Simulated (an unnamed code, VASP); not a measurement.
# One calculation of BP, two programs

```xyz
2
Lattice="0.0000 2.2454 2.2454 2.2454 0.0000 2.2454 2.2454 2.2454 0.0000" Properties=species:S:1:pos:R:3 pbc="T T T"
B     0.0000    0.0000    0.0000
P     1.1227    1.1227    1.1227
```

Alike in both runs: task single point; functional LDA; k mesh 10 × 10 × 10; occupations gaussian, width 0.02 eV; no spin polarisation.

|  | VASP | unnamed code |
| --- | --- | --- |
| version | VASP 6.6.1 | unnamed code |
| potentials or method | VASP PAW LDA potentials, release 64 (B, P), cutoff 500 eV | scalar-relativistic, plane waves, PAW |
| valence electrons in the cell | 8 | 8 |

```csv
,VASP,unnamed code,unnamed code less VASP
gap on the k mesh at the Fermi level (eV),1.15,1.15,-0.001
least direct gap on the mesh (eV),3.43,3.43,-0.003
pressure (GPa),-0.1,0.0,+0.12
```

LDA's correlation is that of Perdew and Zunger in VASP and of Perdew and Wang (1992) in the unnamed code.

Time and hardware:

- unnamed code: 1.3 s of wall time on 2 threads of an AMD EPYC 7R13 (Zen 3), started by `dft run input.yaml --threads 2 --pin off --max-ram 32768MiB --backend cpu --events-out ev --progress --plain --runs-dir out`.

Each time is that of a single run on a shared host, so it is rough. A time includes anything else that the run computed. The unnamed code was a development build.
